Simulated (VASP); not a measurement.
# Zn in VASP: notebook

The runs below take Zn through single point, with r2SCAN.

Everything below comes from runs of VASP 6.6.1. Logs are shortened: lines on timing, memory, paths and dates and some standing lists are left out, and cuts for length are marked.

### 1 The cell of the first run

The cell holds a slab with vacuum, 1 atom: a = 2.596 Å, b = 2.596 Å, c = 22.000 Å, α = 90.00°, β = 90.00°, γ = 120.00°.

### 2 Single point, r2SCAN

The input, POSCAR:

```
Zn
1.0
    2.5955803708      0.0000000000      0.0000000000
   -1.2977901854      2.2478385387      0.0000000000
    0.0000000000      0.0000000000     22.0000000000
Zn
1
Direct
    0.0000000000      0.0000000000      0.5000000000
```

The input, INCAR.step1:

```
SYSTEM = Zn
ALGO = Normal
DIPOL = 0.5 0.5 0.500
EDIFF = 1E-5
ENCUT = 440
GGA = PE
GGA_COMPAT = .FALSE.
IDIPOL = 3
ISMEAR = -1
LASPH = .TRUE.
LCHARG = .FALSE.
LDIPOL = .TRUE.
LREAL = .FALSE.
LWAVE = .TRUE.
NBANDS = 12
NELM = 120
NELMDL = -8
PREC = Accurate
SIGMA = 0.08
```

The input, INCAR.step2:

```
SYSTEM = Zn
ALGO = Normal
DIPOL = 0.5 0.5 0.500
EDIFF = 1E-6
ENCUT = 440
GGA_COMPAT = .FALSE.
IDIPOL = 3
ISIF = 2
ISMEAR = -1
ISTART = 1
LASPH = .TRUE.
LCHARG = .FALSE.
LDIPOL = .TRUE.
LMIXTAU = .TRUE.
LREAL = .FALSE.
LWAVE = .FALSE.
METAGGA = R2SCAN
NBANDS = 12
NELM = 120
PREC = Accurate
SIGMA = 0.08
```

The input, KPOINTS:

```
k-points
0
G
  16 16 1
  0 0 0
```

Potentials or basis: VASP PAW PBE potentials, release 64 (Zn).

Run with:

```sh
> cat potpaw_PBE.64/Zn/POTCAR > POTCAR
> cp INCAR.step1 INCAR
> mpirun -np 1 vasp_std > vasp.out
> cp INCAR.step2 INCAR
> mpirun -np 1 vasp_std > vasp.out
```

OUTCAR:

```text
SYSTEM = Zn
   EDIFF = 1E-6
   ENCUT = 440
   ISIF = 2
   ISMEAR = -1
   ISTART = 1
   LASPH = .TRUE.
   LREAL = .FALSE.
   METAGGA = R2SCAN
   NELM = 120
   PREC = Accurate

 ion  position               nearest neighbor table
   1  0.000  0.000  0.500-

  LATTYP: Found a hexagonal cell.
 ALAT       =     2.5955803708
 C/A-ratio  =     8.4759463616

  Lattice vectors:

 A1 = (   2.5955803708,   0.0000000000,   0.0000000000)
 A2 = (  -1.2977901854,   2.2478385387,   0.0000000000)
 A3 = (   0.0000000000,   0.0000000000,  22.0000000000)

Analysis of symmetry for initial positions (statically):
=====================================================================
 Subroutine PRICEL returns:
 Original cell was already a primitive cell.

 Routine SETGRP: Setting up the symmetry group for a
 hexagonal supercell.

 Subroutine GETGRP returns: Found 24 space group operations
 (whereof 24 operations were pure point group operations)
 out of a pool of 24 trial point group operations.

The static configuration has the point symmetry D_6h.

Analysis of symmetry for dynamics (positions and initial velocities):
=====================================================================
 Subroutine PRICEL returns:
 Original cell was already a primitive cell.

 Routine SETGRP: Setting up the symmetry group for a
 hexagonal supercell.

 Subroutine GETGRP returns: Found 24 space group operations
 (whereof 24 operations were pure point group operations)
 out of a pool of 24 trial point group operations.

The dynamic configuration has the point symmetry D_6h.

 Subroutine INISYM returns: Found 24 space group operations
 (whereof 24 operations are pure point group operations),
 and found     1 'primitive' translations

----------------------------------------------------------------------------------------

                                     Primitive cell

  volume of cell :     128.3578

  direct lattice vectors                    reciprocal lattice vectors
     2.595580371  0.000000000  0.000000000     0.385270289  0.222435905  0.000000000
    -1.297790185  2.247838539  0.000000000     0.000000000  0.444871810  0.000000000
     0.000000000  0.000000000 22.000000000     0.000000000  0.000000000  0.045454545

  length of vectors
     2.595580371  2.595580371 22.000000000     0.444871810  0.444871810  0.045454545

  position of ions in fractional coordinates (direct lattice)
     0.000000000  0.000000000  0.500000000

  ion indices of the primitive-cell ions
   primitive index   ion index
                 1           1

----------------------------------------------------------------------------------------

 KPOINTS: k-points

Automatic generation of k-mesh.
 Grid dimensions read from file:
 generate k-points for:   16   16    1

 Generating k-lattice:

  Cartesian coordinates                     Fractional coordinates (reciprocal lattice)
     0.024079393  0.013902244  0.000000000     0.062500000  0.000000000  0.000000000
     0.000000000  0.027804488  0.000000000     0.000000000  0.062500000  0.000000000
     0.000000000  0.000000000  0.045454545     0.000000000  0.000000000  1.000000000

  Length of vectors
     0.027804488  0.027804488  0.045454545

  Shift w.r.t. Gamma in fractional coordinates (k-lattice)
     0.000000000  0.000000000  0.000000000

 Subroutine IBZKPT returns following result:
 ===========================================

 Found     30 irreducible k-points:

 Following reciprocal coordinates:
            Coordinates               Weight
  0.000000  0.000000  0.000000      1.000000
  0.062500  0.000000  0.000000      6.000000
  0.125000  0.000000  0.000000      6.000000
  0.187500  0.000000  0.000000      6.000000
  0.250000  0.000000  0.000000      6.000000
  0.312500  0.000000  0.000000      6.000000
[... 16 lines left out ...]
  0.187500  0.187500  0.000000      6.000000
  0.250000  0.187500  0.000000     12.000000
 [... further k-points ...]
   k-points           NKPTS =     30   k-points in BZ     NKDIM =     30   number of bands    NBANDS=     12
   number of dos      NEDOS =    301   number of ions     NIONS =      1
   total plane-waves  NPLWV =  51840
   dimension x,y,z NGX =    18 NGY =   18 NGZ =  160
   dimension x,y,z NGXF=    36 NGYF=   36 NGZF=  320
   ions per type =               1
   NGX,Y,Z   is equivalent  to a cutoff of  11.53, 11.53, 12.09 a.u.
   NGXF,Y,Z  is equivalent  to a cutoff of  23.06, 23.06, 24.18 a.u.
 SYSTEM =  Zn
   PREC   = accura    normal or accurate (medium, high low for compatibility)
   ISTART =      1    job   : 0-new  1-cont  2-samecut
   ICHARG =      0    charge: 1-file 2-atom 10-const
   ISPIN  =      1    spin polarized calculation?
   LNONCOLLINEAR =      F non collinear calculations
   LSORBIT =      F    spin-orbit coupling
   LASPH  =      T    aspherical Exc in radial PAW
   ENCUT  =  440.0 eV  32.34 Ry    5.69 a.u.   4.44  4.44 37.63*2*pi/ulx,y,z
   NELM   =    120;   NELMIN=  2; NELMDL=  0     # of ELM steps
   EDIFF  = 0.1E-05   stopping-criterion for ELM
   LREAL  =      F    real-space projection
   EDIFFG = 0.1E-04   stopping-criterion for IOM
   NSW    =      0    number of steps for IOM
   IBRION =     -1    ionic relax: 0-MD 1-quasi-New 2-CG
   NFREE  =      0    steps in history (QN), initial steepest desc. (CG)
   ISIF   =      2    stress and relaxation
   ISYM   =      2    0-nonsym 1-usesym 2-fastsym
   POTIM  = 0.5000    time-step for ionic-motion
   TEBEG  =    0.0;   TEEND  =   0.0 temperature during run
   PSTRESS=    0.0 pullay stress
   NELECT =      12.0000    total number of electrons
   NUPDOWN=      -1.0000    fix difference up-down
   EMIN   =  10.00;   EMAX   =-10.00  energy-range for DOS
   EFERMI =   0.00;   METHOD = LEGACY
   ISMEAR =    -1;   SIGMA  =   0.08  broadening in eV -4-tet -1-fermi 0-gaus
   EFERMI_NEDOS =   21; number of points for ismear=-14 and -15
   IALGO  =     38    algorithm
   IMIX   =      4    mixing-type and parameters
     AMIX     =   0.40;   BMIX     =  1.00
     AMIX_MAG =   1.60;   BMIX_MAG =  1.00
  volume/ion in A,a.u.               =     128.36       866.20
  Fermi-wavevector in a.u.,A,eV,Ry     =   0.743010  1.404085  7.511279  0.552063
  Thomas-Fermi vector in A             =   1.838024
   LORBIT       =      0    0 simple, 1 ext, 2 COOP (PROOUT), +10 PAW based schemes
   METAGGA = R2SCAN    functional components
   LHFCALC =     F    Hartree Fock is set to
   AEXX    =    0.0000 exact exchange contribution
   IVDW    =     0    specifies the selected vdW correction
   LEPSILON=     F    determine dielectric tensor
   LRPA    =     F    only Hartree local field effects (RPA)
 non-spin polarized calculation
  energy-cutoff  :      440.00
  volume of cell :      128.36
 maximum number of plane-waves:      2769
 NGX is ok and might be reduce to    18

 number of electron      12.0000005 magnetization

 dipolmoment           0.000000      0.000000     -0.000000 electrons x Angstroem

 Free energy of the ion-electron system (eV)
  ---------------------------------------------------
  ext. energy  EPLUGINS =         0.00000000
  ---------------------------------------------------
  free energy    TOTEN  =        -8.50087607 eV

  energy without entropy =       -8.48403771  energy(sigma->0) =       -8.49245689

 E-fermi :  -3.2574     XC(G=0):  -2.1418

 val. band max:       -3.2987514718   @ k =   0.3125   0.2500   0.0000
 cond. band min:      -3.2321779674   @ k =   0.3750   0.1875   0.0000
 fundamental gap:      0.0665735044
 Fermi energy:        -3.2573689746

 k-point     1 :       0.0000    0.0000    0.0000
  band No.  band energies     occupation
      1     -12.3177      2.00000
      2     -10.8782      2.00000
      3     -10.8782      2.00000
      4     -10.3755      2.00000
      5     -10.3755      2.00000
      6     -10.2105      2.00000
      7      -4.2481      1.99999
      8       0.2547      0.00000
      9       0.9629      0.00000
     10       1.0588      0.00000
     11       2.0754      0.00000
     12       2.3243      0.00000

 k-point     2 :       0.0625    0.0000    0.0000
  band No.  band energies     occupation
      1     -12.2180      2.00000
      2     -10.8957      2.00000
      3     -10.8473      2.00000
      4     -10.4145      2.00000
      5     -10.3807      2.00000
      6     -10.1663      2.00000
      7      -4.0974      1.99994
      8       0.3698      0.00000
      9       1.0812      0.00000
     10       1.1748      0.00000
     11       2.1940      0.00000
     12       2.4394      0.00000

 k-point     3 :       0.1250    0.0000    0.0000
  band No.  band energies     occupation
      1     -11.9491      2.00000
      2     -10.9374      2.00000
      3     -10.7584      2.00000
      4     -10.5197      2.00000
      5     -10.3958      2.00000
      6     -10.0136      2.00000
      7      -3.6558      1.98636
      8       0.7152      0.00000
      9       1.4359      0.00000
     10       1.5228      0.00000
     11       2.5494      0.00000
     12       2.7847      0.00000
[... 286 lines left out ...]
 k-point    23 :       0.1875    0.1875    0.0000
  band No.  band energies     occupation
      1     -11.1519      2.00000
      2     -11.0340      2.00000
      3     -10.9271      2.00000
      4     -10.5359      2.00000
      5     -10.3691      2.00000
      6      -7.6579      2.00000
      7      -0.5643      0.00000
      8       3.3570      0.00000
      9       4.1424      0.00000
     10       4.1880      0.00000
     11       5.2610      0.00000
     12       5.3946      0.00000

 k-point    24 :       0.2500    0.1875    0.0000
  band No.  band energies     occupation
      1     -11.2237      2.00000
      2     -10.9915      2.00000
      3     -10.8466      2.00000
      4     -10.5920      2.00000
      5     -10.3393      2.00000
      6      -6.3873      2.00000
      7       0.6897      0.00000
      8       3.8683      0.00000
      9       4.6439      0.00000
     10       5.3120      0.00000
     11       5.3511      0.00000
     12       5.9511      0.00000

 [... further k-points ...]

------------------------ aborting loop because EDIFF is reached ----------------------------------------

 vacuum level on the upper side and lower side of the slab       (xc-potential included)        -0.003        -0.003

  FORCE on cell =-STRESS in cart. coord.  units (eV):
  Direction    XX          YY          ZZ          XY          YZ          ZX
  --------------------------------------------------------------------------------------
  -------------------------------------------------------------------------------------
  Total       -0.8821405     -0.8821405     -0.0164038      0.0000000      0.0000000     -0.0000000
  in kB      -11.0109821    -11.0109821     -0.2047537      0.0000000      0.0000000     -0.0000000
  external PRESSURE =      -7.4089060 kB  Pullay stress =       0.0000000 kB

 VOLUME and BASIS-vectors are now :
 -----------------------------------------------------------------------------
  energy-cutoff  :      440.00
  volume of cell :      128.36
      direct lattice vectors                 reciprocal lattice vectors
     2.595580371  0.000000000  0.000000000     0.385270289  0.222435905  0.000000000
    -1.297790185  2.247838539  0.000000000     0.000000000  0.444871810  0.000000000
     0.000000000  0.000000000 22.000000000     0.000000000  0.000000000  0.045454545

 POSITION                                       TOTAL-FORCE (eV/Angst)
 -----------------------------------------------------------------------------------
      0.00000      0.00000     11.00000         0.000000      0.000000      0.000000
 -----------------------------------------------------------------------------------
    total drift:                               -0.000000      0.000000     -0.000000

  FREE ENERGIE OF THE ION-ELECTRON SYSTEM (eV)
  ---------------------------------------------------
  free  energy   TOTEN  =        -8.5008760695 eV

  energy  without entropy=       -8.4840377119  energy(sigma->0) =       -8.49245689

 vacuum level on the upper side and lower side of the slab         0.836         0.836
```

It took 3.9 min on 1 thread of Intel Xeon 8481C, shared host; peak memory 0.24 GiB.

What came out:

```
Free energy            : -8.5009 eV
Band gap on the k mesh : zero (bands 6 and 7 overlap by 2.71 eV)
```

Levels at points of the mesh, in eV from the Fermi level:
| k point | band 4 | band 5 | band 6 | band 7 | band 8 | band 9 |
| --- | --- | --- | --- | --- | --- | --- |
| (0.00, 0.00, 0.00) | -7.12 | -7.12 | -6.95 | -0.99 | 3.51 | 4.22 |
| (0.50, 0.00, 0.00) | -7.23 | -6.75 | -0.76 | 1.57 | 6.36 | 8.43 |

Caveat: the PAW data sets were made with another functional, which shifts forces and pressure a little.

### 3 Single point, r2SCAN

This run uses another cell than the first one.

Edit POSCAR of step 2 so:

```diff
@@ -4,3 +4,3 @@
    -1.2977901854      2.2478385387      0.0000000000
-    0.0000000000      0.0000000000     22.0000000000
+    0.0000000000      0.0000000000     16.0000000000
 Zn
```

The input, INCAR.step1:

```
ALGO = Normal
DIPOL = 0.5 0.5 0.500
EDIFF = 1E-5
ENCUT = 440
GGA = PE
GGA_COMPAT = F
IDIPOL = 3
ISMEAR = -1
LASPH = T
LCHARG = F
LDIPOL = T
LREAL = F
LWAVE = T
NBANDS = 12
NELM = 120
NELMDL = -8
PREC = Accurate
SIGMA = 0.08
```

The input, INCAR.step2:

```
ALGO = Normal
DIPOL = 0.5 0.5 0.500
EDIFF = 1E-6
ENCUT = 440
GGA_COMPAT = F
IDIPOL = 3
ISIF = 2
ISMEAR = -1
ISTART = 1
LASPH = T
LCHARG = F
LDIPOL = T
LMIXTAU = T
LREAL = F
LWAVE = F
METAGGA = R2SCAN
NBANDS = 12
NELM = 120
PREC = Accurate
SIGMA = 0.08
```

The input, KPOINTS:

```
k-points
0
Gamma
  16 16 1
```

Potentials or basis: VASP PAW PBE potentials, release 64 (Zn).

Run with:

```sh
> cat potpaw_PBE.64/Zn/POTCAR > POTCAR
> cp INCAR.step1 INCAR
> mpirun -np 1 vasp_std > vasp.out
> cp INCAR.step2 INCAR
> mpirun -np 1 vasp_std > vasp.out
```

OUTCAR:

```text
EDIFF = 1E-6
   ENCUT = 440
   ISIF = 2
   ISMEAR = -1
   ISTART = 1
   LASPH = T
   LREAL = F
   METAGGA = R2SCAN
   NELM = 120
   PREC = Accurate

 ion  position               nearest neighbor table
   1  0.000  0.000  0.500-

  LATTYP: Found a hexagonal cell.
 ALAT       =     2.5955803708
 C/A-ratio  =     6.1643246266

  Lattice vectors:

 A1 = (   2.5955803708,   0.0000000000,   0.0000000000)
 A2 = (  -1.2977901854,   2.2478385387,   0.0000000000)
[... 546 lines left out ...]

 vacuum level on the upper side and lower side of the slab       (xc-potential included)         0.103         0.103

  FORCE on cell =-STRESS in cart. coord.  units (eV):
  Direction    XX          YY          ZZ          XY          YZ          ZX
  --------------------------------------------------------------------------------------
  -------------------------------------------------------------------------------------
  Total       -0.8919588     -0.8919588     -0.0850764      0.0000000      0.0000000      0.0000000
  in kB      -15.3086121    -15.3086121     -1.4601591      0.0000000      0.0000000      0.0000000
  external PRESSURE =     -10.6924611 kB  Pullay stress =       0.0000000 kB

 VOLUME and BASIS-vectors are now :
 -----------------------------------------------------------------------------
  energy-cutoff  :      440.00
  volume of cell :       93.35
      direct lattice vectors                 reciprocal lattice vectors
     2.595580371  0.000000000  0.000000000     0.385270289  0.222435905  0.000000000
    -1.297790185  2.247838539  0.000000000     0.000000000  0.444871810  0.000000000
     0.000000000  0.000000000 16.000000000     0.000000000  0.000000000  0.062500000

 POSITION                                       TOTAL-FORCE (eV/Angst)
 -----------------------------------------------------------------------------------
      0.00000      0.00000      8.00000        -0.000000      0.000000      0.000000
 -----------------------------------------------------------------------------------
    total drift:                                0.000000      0.000000      0.000000

  FREE ENERGIE OF THE ION-ELECTRON SYSTEM (eV)
  ---------------------------------------------------
  free  energy   TOTEN  =        -8.5011237457 eV

  energy  without entropy=       -8.4842801157  energy(sigma->0) =       -8.49270193

 vacuum level on the upper side and lower side of the slab         1.262         1.262
```

Wall time 97 s (1 thread of Intel Xeon 8481C, shared host); peak memory 0.19 GiB.

What came out:

```yaml
Free_energy: -8.5011 eV
Band_gap_on_the_k_mesh: zero (bands 6 and 7 overlap by 2.71 eV)
```

Caveat: the PAW data sets were made with another functional, which shifts forces and pressure a little.

### 4 Single point, r2SCAN

This run uses another cell than the first one.

POSCAR is that of step 3.

The input, INCAR.step1:

```
SYSTEM = Zn
PREC = Accurate
ENCUT = 440
ISMEAR = -1
SIGMA = 0.08
LREAL = .FALSE.
LASPH = .TRUE.
NELM = 120
LDIPOL = .TRUE.
IDIPOL = 3
DIPOL = 0.5 0.5 0.500
NBANDS = 12
EFIELD = -0.2
GGA = PE
ALGO = Normal
EDIFF = 1E-5
LWAVE = .TRUE.
LCHARG = .FALSE.
GGA_COMPAT = .FALSE.
NELMDL = -8
```

The input, INCAR.step2:

```
SYSTEM = Zn
PREC = Accurate
ENCUT = 440
EDIFF = 1E-6
ISMEAR = -1
SIGMA = 0.08
LREAL = .FALSE.
LASPH = .TRUE.
NELM = 120
ALGO = Normal
ISIF = 2
LWAVE = .FALSE.
LCHARG = .FALSE.
LDIPOL = .TRUE.
IDIPOL = 3
DIPOL = 0.5 0.5 0.500
METAGGA = R2SCAN
LMIXTAU = .TRUE.
NBANDS = 12
EFIELD = -0.2
ISTART = 1
GGA_COMPAT = .FALSE.
```

The input, KPOINTS:

```
regular mesh
0
G
  16 16 1
  0 0 0
```

Run with:

```sh
> cat potpaw_PBE.64/Zn/POTCAR > POTCAR
> cp INCAR.step1 INCAR
> mpirun -np 1 vasp_std > vasp.out
> cp INCAR.step2 INCAR
> mpirun -np 1 vasp_std > vasp.out
```

Wall time 2.4 min (1 thread of Intel Xeon 8481C, shared host); peak memory 0.19 GiB.

Results (log left out):

```yaml
Free_energy: -8.5033 eV
Band_gap_on_the_k_mesh: zero (bands 6 and 7 overlap by 2.72 eV)
```

Levels at points of the mesh, in eV from the Fermi level:
| k point | band 4 | band 5 | band 6 | band 7 | band 8 | band 9 |
| --- | --- | --- | --- | --- | --- | --- |
| (0.00, 0.00, 0.00) | -7.12 | -7.12 | -6.95 | -0.99 | 3.27 | 4.33 |
| (0.50, 0.00, 0.00) | -7.23 | -6.75 | -0.76 | 1.57 | 6.36 | 8.42 |

Caveat: the PAW data sets were made with another functional, which shifts forces and pressure a little.

### 5 Summary

```csv
cell,electric field (eV/Å),gap on the mesh (eV)
"a = 2.596, b = 2.596, c = 22.000 Å, angles 90.0, 90.0, 120.0°, 1 atom",-,none
"a = 2.596, b = 2.596, c = 16.000 Å, angles 90.0, 90.0, 120.0°, 1 atom",-,none
"a = 2.596, b = 2.596, c = 16.000 Å, angles 90.0, 90.0, 120.0°, 1 atom",-0.2 eV/Å,none
```

Alike in all rows: task single point; level r2SCAN; potentials or basis VASP PAW PBE potentials, release 64 (Zn); no spin polarisation; k mesh 16 × 16 × 1; cutoff (eV) 440; smearing fermi-dirac 0.08 eV.

Caveats: the PAW data sets were made with another functional, which shifts forces and pressure a little.

Total energies depend on the potentials used, so only differences within one code and one set of settings carry meaning.

The gap in the log of VASP goes by the Fermi energy; the results here count the filled bands.